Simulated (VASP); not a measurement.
# RaF2 (Pnnm) in VASP: single point with PBE

Aim: the single point of RaF2 with PBE.

Program: VASP 6.6.1. These are calculated values, not measurements. Logs are shortened: lines on timing, memory, paths and dates and some standing lists are left out, and cuts for length are marked.

### 1 The cell of the first run

The structure is orthorhombic, space group Pnnm (No. 58). The conventional cell has a = 6.100 Å, b = 6.114 Å, c = 4.319 Å, α = 90.00°, β = 90.00°, γ = 90.00°. Within 3.5 Å of Ra (site symmetry 2/m) lie 6 F at 2.69 to 2.70 Å. Within 3.5 Å of F (site symmetry m) lie 3 Ra at 2.69 to 2.70 Å and 1 F at 3.25 Å.

### 2 Single point, PBE

The input, INCAR:

```
PREC = Accurate
ENCUT = 520
EDIFF = 1E-6
ISMEAR = 0
SIGMA = 0.05
LREAL = F
LASPH = T
NELM = 100
ALGO = Fast
ISIF = 2
LWAVE = F
LCHARG = F
GGA = PE
NBANDS = 33
```

The input, KPOINTS:

```
regular mesh
0
Gamma
  4 4 6
```

The input, POSCAR:

```
RaF2
1.0
    6.0999842706      0.0000000000      0.0000000000
    0.0000000000      6.1143218709      0.0000000000
    0.0000000000      0.0000000000      4.3193948955
Ra F
2 4
Direct
    0.0000000000      0.0000000000      0.0000000000
    0.5000000000      0.5000000000      0.5000000000
    0.3119602594      0.3114321904      0.0000000000
    0.8119602594      0.1885678096      0.5000000000
    0.1880397406      0.8114321904      0.5000000000
    0.6880397406      0.6885678096      0.0000000000
```

Potentials or basis: VASP PAW PBE potentials, release 64 (Ra_sv, F).

Run with:

```console
$ cat potpaw_PBE.64/Ra_sv/POTCAR potpaw_PBE.64/F/POTCAR > POTCAR
$ mpirun -np 1 vasp_std > vasp.out
```

OUTCAR:

```text
PREC = Accurate
   ENCUT = 520
   EDIFF = 1E-6
   ISMEAR = 0
   LREAL = F
   LASPH = T
   NELM = 100
   ISIF = 2
   GGA = PE

 ion  position               nearest neighbor table
   1  0.000  0.000  0.000-   3 2.69   6 2.69   5 2.70   4 2.70   4 2.70   5 2.70
   2  0.500  0.500  0.500-   4 2.69   5 2.69   3 2.70   6 2.70   3 2.70   6 2.70
   3  0.312  0.311  0.000-   1 2.69   2 2.70   2 2.70
   4  0.812  0.189  0.500-   2 2.69   1 2.70   1 2.70
   5  0.188  0.811  0.500-   2 2.69   1 2.70   1 2.70
   6  0.688  0.689  0.000-   1 2.69   2 2.70   2 2.70

  LATTYP: Found a simple orthorhombic cell.
 ALAT       =     4.3193948955
 B/A-ratio  =     1.4122312079
 C/A-ratio  =     1.4155505618

  Lattice vectors:

 A1 = (   0.0000000000,   0.0000000000,   4.3193948955)
 A2 = (   6.0999842706,   0.0000000000,   0.0000000000)
 A3 = (   0.0000000000,   6.1143218709,   0.0000000000)

Analysis of symmetry for initial positions (statically):
=====================================================================
 Subroutine PRICEL returns:
 Original cell was already a primitive cell.

 Routine SETGRP: Setting up the symmetry group for a
 simple orthorhombic supercell.

 Subroutine GETGRP returns: Found  8 space group operations
 (whereof  4 operations were pure point group operations)
 out of a pool of  8 trial point group operations.

The static configuration has the point symmetry C_2h.
 The point group associated with its full space group is D_2h.

Analysis of symmetry for dynamics (positions and initial velocities):
=====================================================================
 Subroutine PRICEL returns:
 Original cell was already a primitive cell.

 Routine SETGRP: Setting up the symmetry group for a
 simple orthorhombic supercell.

 Subroutine GETGRP returns: Found  8 space group operations
 (whereof  4 operations were pure point group operations)
 out of a pool of  8 trial point group operations.

The dynamic configuration has the point symmetry C_2h.
 The point group associated with its full space group is D_2h.

 Subroutine INISYM returns: Found  8 space group operations
 (whereof  4 operations are pure point group operations),
 and found     1 'primitive' translations

----------------------------------------------------------------------------------------

                                     Primitive cell

  volume of cell :     161.1016

  direct lattice vectors                    reciprocal lattice vectors
     6.099984271  0.000000000  0.000000000     0.163934849  0.000000000  0.000000000
     0.000000000  6.114321871  0.000000000     0.000000000  0.163550435  0.000000000
     0.000000000  0.000000000  4.319394896     0.000000000  0.000000000  0.231513910

  length of vectors
     6.099984271  6.114321871  4.319394896     0.163934849  0.163550435  0.231513910

  position of ions in fractional coordinates (direct lattice)
     0.000000000  0.000000000  0.000000000
     0.500000000  0.500000000  0.500000000
     0.311960259  0.311432190  0.000000000
     0.811960259  0.188567810  0.500000000
     0.188039741  0.811432190  0.500000000
     0.688039741  0.688567810  0.000000000

  ion indices of the primitive-cell ions
   primitive index   ion index
                 1           1
                 2           2
                 3           3
                 4           4
                 5           5
                 6           6

----------------------------------------------------------------------------------------

 KPOINTS: regular mesh

Automatic generation of k-mesh.
 Grid dimensions read from file:
 generate k-points for:    4    4    6

 Generating k-lattice:

  Cartesian coordinates                     Fractional coordinates (reciprocal lattice)
     0.040983712  0.000000000  0.000000000     0.250000000  0.000000000  0.000000000
     0.000000000  0.040887609  0.000000000     0.000000000  0.250000000  0.000000000
     0.000000000  0.000000000  0.038585652     0.000000000  0.000000000  0.166666667

  Length of vectors
     0.040983712  0.040887609  0.038585652

  Shift w.r.t. Gamma in fractional coordinates (k-lattice)
     0.000000000  0.000000000  0.000000000

 Subroutine IBZKPT returns following result:
 ===========================================

 Found     36 irreducible k-points:

 Following reciprocal coordinates:
            Coordinates               Weight
  0.000000  0.000000  0.000000      1.000000
  0.250000  0.000000  0.000000      2.000000
  0.500000  0.000000  0.000000      1.000000
  0.000000  0.250000  0.000000      2.000000
  0.250000  0.250000  0.000000      4.000000
  0.500000  0.250000  0.000000      2.000000
[... 16 lines left out ...]
  0.250000  0.250000  0.333333      8.000000
  0.500000  0.250000  0.333333      4.000000
 [... further k-points ...]
   k-points           NKPTS =     36   k-points in BZ     NKDIM =     36   number of bands    NBANDS=     33
   number of dos      NEDOS =    301   number of ions     NIONS =      6
   total plane-waves  NPLWV =  73728
   dimension x,y,z NGX =    48 NGY =   48 NGZ =   32
   dimension x,y,z NGXF=    96 NGYF=   96 NGZF=   64
   ions per type =               2   4
   NGX,Y,Z   is equivalent  to a cutoff of  13.08, 13.05, 12.32 a.u.
   NGXF,Y,Z  is equivalent  to a cutoff of  26.16, 26.10, 24.63 a.u.
 SYSTEM =  unknown system
   PREC   = accura    normal or accurate (medium, high low for compatibility)
   ISTART =      0    job   : 0-new  1-cont  2-samecut
   ICHARG =      2    charge: 1-file 2-atom 10-const
   ISPIN  =      1    spin polarized calculation?
   LNONCOLLINEAR =      F non collinear calculations
   LSORBIT =      F    spin-orbit coupling
   LASPH  =      T    aspherical Exc in radial PAW
   ENCUT  =  520.0 eV  38.22 Ry    6.18 a.u.  11.34 11.37  8.03*2*pi/ulx,y,z
   NELM   =    100;   NELMIN=  2; NELMDL= -5     # of ELM steps
   EDIFF  = 0.1E-05   stopping-criterion for ELM
   LREAL  =      F    real-space projection
   EDIFFG = 0.1E-04   stopping-criterion for IOM
   NSW    =      0    number of steps for IOM
   IBRION =     -1    ionic relax: 0-MD 1-quasi-New 2-CG
   NFREE  =      0    steps in history (QN), initial steepest desc. (CG)
   ISIF   =      2    stress and relaxation
   ISYM   =      2    0-nonsym 1-usesym 2-fastsym
   POTIM  = 0.5000    time-step for ionic-motion
   TEBEG  =    0.0;   TEEND  =   0.0 temperature during run
   PSTRESS=    0.0 pullay stress
   NELECT =      48.0000    total number of electrons
   NUPDOWN=      -1.0000    fix difference up-down
   EMIN   =  10.00;   EMAX   =-10.00  energy-range for DOS
   EFERMI =   0.00;   METHOD = LEGACY
   ISMEAR =     0;   SIGMA  =   0.05  broadening in eV -4-tet -1-fermi 0-gaus
   EFERMI_NEDOS =   21; number of points for ismear=-14 and -15
   IALGO  =     68    algorithm
   IMIX   =      4    mixing-type and parameters
     AMIX     =   0.40;   BMIX     =  1.00
     AMIX_MAG =   1.60;   BMIX_MAG =  1.00
  volume/ion in A,a.u.               =      26.85       181.19
  Fermi-wavevector in a.u.,A,eV,Ry     =   1.093424  2.066272 16.266800  1.195576
  Thomas-Fermi vector in A             =   2.229709
   LORBIT       =      0    0 simple, 1 ext, 2 COOP (PROOUT), +10 PAW based schemes
   GGA     = PE    functional components
   LHFCALC =     F    Hartree Fock is set to
   AEXX    =    0.0000 exact exchange contribution
   IVDW    =     0    specifies the selected vdW correction
   LEPSILON=     F    determine dielectric tensor
   LRPA    =     F    only Hartree local field effects (RPA)
 non-spin polarized calculation
 RMM-DIIS sequential band-by-band and
 Gauss-broadening in eV      SIGMA  =   0.05
  energy-cutoff  :      520.00
  volume of cell :      161.10
 maximum number of plane-waves:      4364
 NGX is ok and might be reduce to    48
   NGX = 23   NGY = 23   NGZ = 17

 number of electron      48.0000027 magnetization

 Free energy of the ion-electron system (eV)
  ---------------------------------------------------
  ext. energy  EPLUGINS =         0.00000000
  ---------------------------------------------------
  free energy    TOTEN  =       -32.05056151 eV

  energy without entropy =      -32.05056151  energy(sigma->0) =      -32.05056151

 E-fermi :  -1.6852     XC(G=0):  -7.6480

 val. band max:       -2.0219592010   @ k =   0.5000   0.0000   0.5000
 cond. band min:       3.2896755652   @ k =   0.0000   0.0000   0.0000
 fundamental gap:      5.3116347662
 Fermi energy:        -1.6852170760

 k-point     1 :       0.0000    0.0000    0.0000
  band No.  band energies     occupation
      1     -27.2638      2.00000
      2     -27.1913      2.00000
      3     -21.2131      2.00000
      4     -21.2122      2.00000
      5     -21.1716      2.00000
      6     -21.0761      2.00000
[... 25 lines left out ...]
     32       8.2819      0.00000
     33       8.3233      0.00000

 k-point     2 :       0.2500    0.0000    0.0000
  band No.  band energies     occupation
      1     -27.2533      2.00000
      2     -27.2020      2.00000
      3     -21.2075      2.00000
      4     -21.1953      2.00000
      5     -21.1753      2.00000
      6     -21.0961      2.00000
[... 25 lines left out ...]
     32       8.0496      0.00000
     33       8.6947      0.00000

 k-point     3 :       0.5000    0.0000    0.0000
  band No.  band energies     occupation
      1     -27.2277      2.00000
      2     -27.2277      2.00000
      3     -21.1940      2.00000
      4     -21.1940      2.00000
      5     -21.1431      2.00000
      6     -21.1431      2.00000
[... 25 lines left out ...]
     32       7.9888      0.00000
     33       8.9748      0.00000

 k-point     4 :       0.0000    0.2500    0.0000
  band No.  band energies     occupation
      1     -27.2533      2.00000
      2     -27.2020      2.00000
      3     -21.2068      2.00000
      4     -21.1960      2.00000
      5     -21.1752      2.00000
      6     -21.0963      2.00000
[... 25 lines left out ...]
     32       8.0531      0.00000
     33       8.6775      0.00000

 k-point     5 :       0.2500    0.2500    0.0000
  band No.  band energies     occupation
      1     -27.2457      2.00000
      2     -27.2095      2.00000
      3     -21.2144      2.00000
      4     -21.1905      2.00000
      5     -21.1646      2.00000
      6     -21.1053      2.00000
[... 604 lines left out ...]
 k-point    22 :       0.0000    0.2500    0.3333
  band No.  band energies     occupation
      1     -27.2041      2.00000
      2     -27.1780      2.00000
      3     -21.2446      2.00000
      4     -21.2233      2.00000
      5     -21.1764      2.00000
      6     -21.1631      2.00000
[... 25 lines left out ...]
     32       8.4605      0.00000
     33       9.1130      0.00000

 k-point    23 :       0.2500    0.2500    0.3333
  band No.  band energies     occupation
      1     -27.2002      2.00000
      2     -27.1817      2.00000
      3     -21.2475      2.00000
      4     -21.2069      2.00000
      5     -21.1960      2.00000
      6     -21.1573      2.00000
[... 25 lines left out ...]
     32       8.3800      0.00000
     33       8.6805      0.00000

 k-point    24 :       0.5000    0.2500    0.3333
  band No.  band energies     occupation
      1     -27.1909      2.00000
      2     -27.1909      2.00000
      3     -21.2330      2.00000
      4     -21.2330      2.00000
      5     -21.1713      2.00000
      6     -21.1713      2.00000
[... 25 lines left out ...]
     32       7.8252      0.00000
     33       8.7743      0.00000

 [... further k-points ...]

------------------------ aborting loop because EDIFF is reached ----------------------------------------

  FORCE on cell =-STRESS in cart. coord.  units (eV):
  Direction    XX          YY          ZZ          XY          YZ          ZX
  --------------------------------------------------------------------------------------
  -------------------------------------------------------------------------------------
  Total       -0.2662393     -0.2686967      0.0688231     -0.0000000      0.0000000      0.0000000
  in kB       -2.6477854     -2.6722251      0.6844553     -0.0000000      0.0000000      0.0000000
  external PRESSURE =      -1.5451851 kB  Pullay stress =       0.0000000 kB

 VOLUME and BASIS-vectors are now :
 -----------------------------------------------------------------------------
  energy-cutoff  :      520.00
  volume of cell :      161.10
      direct lattice vectors                 reciprocal lattice vectors
     6.099984271  0.000000000  0.000000000     0.163934849  0.000000000  0.000000000
     0.000000000  6.114321871  0.000000000     0.000000000  0.163550435  0.000000000
     0.000000000  0.000000000  4.319394896     0.000000000  0.000000000  0.231513910

 POSITION                                       TOTAL-FORCE (eV/Angst)
 -----------------------------------------------------------------------------------
      0.00000      0.00000      0.00000        -0.000000      0.000000      0.000000
      3.04999      3.05716      2.15970        -0.000000      0.000000      0.000000
      1.90295      1.90420      0.00000        -0.007699     -0.007720     -0.000000
      4.95294      1.15296      2.15970        -0.007699      0.007720     -0.000000
      1.14704      4.96136      2.15970         0.007699     -0.007720      0.000000
      4.19703      4.21013      0.00000         0.007699      0.007720      0.000000
 -----------------------------------------------------------------------------------
    total drift:                                0.000000      0.000000      0.000000

  FREE ENERGIE OF THE ION-ELECTRON SYSTEM (eV)
  ---------------------------------------------------
  free  energy   TOTEN  =       -32.0505615123 eV

  energy  without entropy=      -32.0505615123  energy(sigma->0) =      -32.05056151
```

It took 4 min on 1 thread of Intel Xeon Platinum 8488C (Sapphire Rapids), shared host; peak memory 0.36 GiB.

Results:

```
Free energy            : -32.0506 eV
Pressure               : -0.2 GPa
Largest force          : 0.011 eV/Å
Band gap on the k mesh : 5.31 eV (least direct gap 5.38 eV)
```

Forces on the atoms (eV/Å):
```
Ra   0.000  0.000  0.000
Ra   0.000  0.000  0.000
F   -0.008 -0.008  0.000
F   -0.008  0.008  0.000
F    0.008 -0.008  0.000
F    0.008  0.008  0.000
```

Caveat: spin-orbit coupling is left out, which moves the levels of the heavy elements.
